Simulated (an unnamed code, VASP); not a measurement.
## MgSe in VASP and in the unnamed code

```
CELL_PARAMETERS angstrom
-0.03557 2.92956 2.92956
2.92956 -0.03557 2.92956
2.92956 2.92956 -0.03557
ATOMIC_POSITIONS crystal
Mg 0.99883 0.99883 0.99883
Se 0.25117 0.25117 0.25117
```

Alike in both runs: task single point; functional LDA; k mesh 6 × 6 × 6; no spin polarisation.

|  | VASP | unnamed code |
| --- | --- | --- |
| version | VASP 6.6.1 | unnamed code |
| potentials or method | VASP PAW LDA potentials, release 64 (Mg, Se), cutoff 600 eV | scalar-relativistic, plane waves, PAW |
| occupations | gaussian, width 0.01 eV | fixed |
| valence electrons in the cell | 8 | 26 |

The unnamed code gave:

| Item | Value |
| --- | --- |
| gap on the k mesh at the Fermi level (eV) | 2.42 |
| least direct gap on the mesh (eV) | 2.42 |
| pressure (GPa) | -0.6 |
| traceless stress, the component that is largest in VASP (GPa) | 0.29 |

What did VASP give for the same quantities?

gap on the k mesh at the Fermi level (eV): 2.44; least direct gap on the mesh (eV): 2.44; pressure (GPa): -0.7; traceless stress, the component that is largest in VASP (GPa): 0.29.

The unnamed code warns that its potentials were made for another functional, while VASP's fit it. LDA's correlation is that of Perdew and Zunger in VASP and of Perdew and Wang (1992) in the unnamed code. VASP's potentials hold 8 valence electrons a cell and the unnamed code's 26, so a difference there can come from the potentials and not from the codes.

Run times:

- unnamed code: 0.79 s of wall time on 4 threads of an Intel Xeon Platinum 8559C (Emerald Rapids), started by `dft run input.yaml --threads 4 --pin off --max-ram 10240MiB --backend cpu --events-out ev --progress --plain --runs-dir out`.

Each run was timed once on a shared host, so it is rough. A run may also have computed things that aren't shown. The unnamed code was a development build.
